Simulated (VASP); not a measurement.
Wanted: the native input for a VASP 6.6.1 run.

| Item | Value |
| --- | --- |
| Task | relaxation of cell and atoms |
| Functional | PBE-based screened hybrid with 25 % exact exchange |
| Potentials or basis | VASP PAW PBE potentials, release 64 (Mn_pv, O) |
| Cutoff | 600 eV |
| k mesh | 5 × 5 × 5 |
| Occupations | fermi-dirac, width 0.05 eV |
| Spin | collinear spin, ferromagnetic start |
| Starting moments | [4.0, 0.0] μB |
| Dipole correction | no |
| Grid for exact exchange (PRECFOCK) | Normal |
| Share of exact exchange | 0.25 |
| Further INCAR settings | ALGO = Normal; EDIFF = 1e-07; IBRION = 2; EDIFFG = -0.01; NSW = 60; ISIF = 3 |
| Screening parameter | 0.3 1/Å |

Crystal: MnO.

```
Mn O
1.0
     2.96949    0.00000    0.00000
    -1.48474    2.57165    0.00000
     0.00000    0.00000    2.89807
Mn O
1 1
Direct
  0.00000 0.00000 0.00000
  0.66667 0.33333 0.50000
```

One way to write it, as run:

POSCAR

```
MnO
1.0
    2.9694859100      0.0000000000      0.0000000000
   -1.4847429600      2.5716502300      0.0000000000
    0.0000000000      0.0000000000      2.8980711300
Mn O
1 1
Direct
    0.0000000000      0.0000000000      0.0000000000
    0.6666666667      0.3333333333      0.5000000000
```

INCAR.step1

```
SYSTEM = MnO
  ALGO = Normal
  EDIFF = 1E-5
  ENCUT = 600
  GGA = PE
  ISMEAR = -1
  ISPIN = 2
  KPAR = 2
  LASPH = .TRUE.
  LCHARG = .FALSE.
  LMAXMIX = 4
  LORBIT = 11
  LREAL = .FALSE.
  LWAVE = .TRUE.
  MAGMOM = 4 0
  NBANDS = 20
  NELM = 150
  PREC = Accurate
  SIGMA = 0.05
```

INCAR.step2

```
SYSTEM = MnO
  AEXX = 0.25
  ALGO = Normal
  EDIFF = 1E-7
  EDIFFG = -0.01
  ENCUT = 600
  GGA = PE
  HFSCREEN = 0.3
  IBRION = 2
  ISIF = 3
  ISMEAR = -1
  ISPIN = 2
  ISTART = 1
  KPAR = 2
  LASPH = .TRUE.
  LCHARG = .FALSE.
  LHFCALC = .TRUE.
  LMAXMIX = 4
  LORBIT = 11
  LREAL = .FALSE.
  LWAVE = .FALSE.
  MAGMOM = 4 0
  NELM = 150
  NSW = 60
  PREC = Accurate
  PRECFOCK = Normal
  SIGMA = 0.05
```

KPOINTS

```
k-points
0
G
  5 5 5
  0 0 0
```

Potentials or basis: VASP PAW PBE potentials, release 64 (Mn_pv, O).

Command:

```bash
$ cat potpaw_PBE.64/Mn_pv/POTCAR potpaw_PBE.64/O/POTCAR > POTCAR
$ cp INCAR.step1 INCAR
$ mpirun -np 2 vasp_std > vasp.out
$ cp INCAR.step2 INCAR
$ mpirun -np 2 vasp_std > vasp.out
```

Results of the run:

```json
{
 "Relaxed volume": "11.17 Å³/atom",
 "Relaxed cell": "a = 3.039 Å, b = 3.039 Å, c = 2.792 Å, α = 90.00°, β = 90.00°, γ = 120.00°",
 "Space group after relaxing (to 0.1 Å)": "P-6m2 (No. 187)",
 "Energy gained by relaxing": "30.9 meV/atom",
 "Ionic steps": "5",
 "Pressure after relaxing": "0.0 GPa",
 "Band gap on the k mesh": "0.97 eV (least direct gap 1.78 eV)",
 "Net moment": "5.00 μB per cell",
 "Site moments": "Mn +4.56; O +0.19 μB",
 "Valence electrons inside the program's atomic spheres": "Mn 11.32; O 5.03"
}
```

Caveat: the k points lie up to 0.48 Å⁻¹ apart in the final cell; the PAW data sets were made with another functional, which shifts forces and pressure a little; a cell with one magnetic atom can't hold antiferromagnetic order, which such compounds often take.

Wall time 56 min on 2 MPI ranks on Intel(R) Xeon(R) Platinum 8488C (Sapphire Rapids), on a shared host, peak memory 0.24 GiB a rank.
